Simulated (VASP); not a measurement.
Write the native input for VASP 6.6.1 that does the following.

| Quantity | Value |
| --- | --- |
| Task | single point |
| Functional | PBE |
| Potentials or basis | VASP PAW PBE potentials, release 64 (Al, N, C) |
| Cutoff | 520 eV |
| k mesh | 1 × 1 × 1, shifted |
| Occupations | gaussian, width 0.01 eV |
| Spin | collinear spin |
| Fixed moment | 2 μB |
| Dipole correction | no |
| Further INCAR settings | LREAL = Auto; ALGO = Normal; EDIFF = 1e-06; NBANDS = 188 |

The structure of Al34CN36 (a cell with a defect) lies in POSCAR:

```
Al34CN36
1.0
    9.3892708701      0.0000000899      0.0000000000
   -4.6946355101      8.1313470499      0.0000000000
    0.0000000000      0.0000000000     10.0348065900
Al N C
34 36 1
Direct
    0.2260656566      0.1191283907      0.2518980931
    0.1079612042      0.2189819952      0.4951028902
    0.2226694807      0.1136073826      0.7512578418
    0.1145842398      0.2322727573      1.0008671438
    0.1081078631      0.5553955556      0.4949465817
    0.2280068560      0.4473387856      0.7467824114
    0.1142347445      0.5488965584      1.0009864328
    0.2259664102      0.7736127771      0.2517593943
    0.1116363774      0.8891053092      0.5007869514
    0.2226615054      0.7757158234      0.7512061978
    0.1122093647      0.8894566301      1.0017663403
    0.5494684978      0.1080309088      0.2510463826
    0.4422775382      0.2223724241      0.5029530484
    0.5547975487      0.1106869792      0.7512948322
    0.4458451678      0.2247088043      1.0000588157
    0.5567909566      0.4495863461      0.2493694591
    0.5588446743      0.4457193601      0.7479728128
    0.4515523100      0.5595577680      0.9989616255
    0.5575909615      0.7747577133      0.2493237370
    0.4422455103      0.8863954430      0.5026821279
    0.5589181185      0.7799534739      0.7476667836
    0.4458052685      0.8879846743      1.0000233641
    0.8803022942      0.1096896574      0.2538904932
    0.7735543016      0.2198305782      0.5018444081
    0.8918073784      0.1138456128      0.7496884762
    0.7766455022      0.2216000792      0.9999860890
    0.8801482874      0.4367728340      0.2538242357
    0.7784960452      0.5583968992      0.5029329219
    0.8917179876      0.4444227416      0.7496998070
    0.7807340928      0.5564248143      0.9998199042
    0.8908777861      0.7787352754      0.2506913496
    0.7784110487      0.8868593707      0.5027493411
    0.8910400908      0.7788471165      0.7517859836
    0.7807989534      0.8911666769      0.9997087782
    0.2211757304      0.1116701446      0.4401301782
    0.1145380829      0.2540610017      0.1980894950
    0.2202833097      0.1139679476      0.9446614402
    0.1140651089      0.2261853194      0.6851012705
    0.1711109215      0.4185298879      0.3965417646
    0.1129105374      0.5254144484      0.1981878169
    0.2276012282      0.4475159048      0.9367600993
    0.1139993118      0.5539625761      0.6849642685
    0.2209248847      0.7762152429      0.4400179969
    0.1152671107      0.8907338116      0.1927261276
    0.2202039257      0.7733989524      0.9446574514
    0.1141299631      0.8901327829      0.6922353710
    0.5513376985      0.1091957633      0.4416587789
    0.4438442232      0.2239554789      0.1899371057
    0.5542004937      0.1107978189      0.9413623525
    0.4440813458      0.2214570435      0.6923408949
    0.5672255090      0.4341039208      0.4358507314
    0.4683562443      0.5679328689      0.1820170419
    0.5599969197      0.4444786753      0.9390174337
    0.4498165104      0.5580586533      0.7038866330
    0.5678399958      0.8012250701      0.4354810687
    0.4436836726      0.8862671082      0.1898308548
    0.5602035230      0.7833122234      0.9385787588
    0.4440290295      0.8888248753      0.6921137271
    0.8847725248      0.1087137473      0.4422000803
    0.7712848880      0.2185039708      0.1912057913
    0.8931235663      0.1155083456      0.9413644271
    0.7773939879      0.2216750029      0.6919574249
    0.8844407715      0.4427326972      0.4422116613
    0.7866206365      0.5574959501      0.1897992972
    0.8928591971      0.4447493126      0.9414743521
    0.7827524034      0.5572095390      0.6922099178
    0.8908081608      0.7789022742      0.4413539079
    0.7867154946      0.8952925137      0.1896608103
    0.8913142281      0.7792488511      0.9415552588
    0.7828295066      0.8916971014      0.6921547564
    0.1497449052      0.4077308742      0.2658184139
```

The input as run:

INCAR

```
PREC     = Accurate       # precision mode
ENCUT    = 520            # plane-wave cutoff, eV
EDIFF    = 1E-6           # SCF threshold, eV
ISMEAR   = 0              # smearing method
SIGMA    = 0.01           # smearing width, eV
LREAL    = Auto         
LASPH    = True           # aspherical terms in the spheres
NELM     = 150            # most SCF steps
ALGO     = Normal         # electronic algorithm
ISIF     = 2              # what is computed and relaxed
LWAVE    = False          # write WAVECAR
LCHARG   = False          # write CHGCAR
ISPIN    = 2              # spin polarisation
MAGMOM   = 0 0 0 0 0 0 0 0 0 0 0 0 0 0 0 0 0 0 0 0 0 0 0 0 0 0 0 0 0 0 0 0 0 0 0 0 0 0 0.01 0 0.02 0 0 0 0 0 0.06 0.01 0 0 0.43 0.11 0.03 0.32 0.41 0.01 0.03 0 0.03 0 0 0 0.04 0.01 0 0 0 0.01 0 0 0 # initial moments
LORBIT   = 11             # projections on sites
NUPDOWN  = 2.0            # fixed moment
GGA      = PE             # functional
NBANDS   = 188            # bands
```

KPOINTS

```
Automatic mesh
0
Gamma
  1 1 1
  0.25 0.25 0.25
```

Potentials or basis: VASP PAW PBE potentials, release 64 (Al, N, C).

Run with:

```sh
$ cat potpaw_PBE.64/Al/POTCAR potpaw_PBE.64/N/POTCAR potpaw_PBE.64/C/POTCAR > POTCAR
$ mpirun -np 1 vasp_std > vasp.out
```

Results of the run:

```json
{"Pressure": "-0.6 GPa", "Largest force": "0.109 eV/Å", "Net moment": "2.00 μB per cell", "Site moments": "Al -0.00, +0.00 (each value once); N +0.00, +0.01, +0.02, +0.04, +0.36, +0.11, +0.28, +0.03, -0.00 (each value once); C +0.00 μB", "Valence electrons inside the program's atomic spheres": "Al 0.77, 0.80, 0.79, 0.81, 0.82 (each value once); N 3.86, 3.80, 3.83, 3.90, 3.81, 3.84, 3.85, 3.75, 3.82, 3.77, 3.76 (each value once); C 2.40"}
```

Caveat: the k points lie up to 0.39 Å⁻¹ apart; the total moment is fixed, so each spin has its own Fermi level and the state may be an excited one.

It took 72 min on 1 thread of Intel(R) Xeon(R) Platinum 8259CL CPU @ 2.50GHz (Skylake/Cascade Lake) (shared host), peak memory 1.7 GiB.
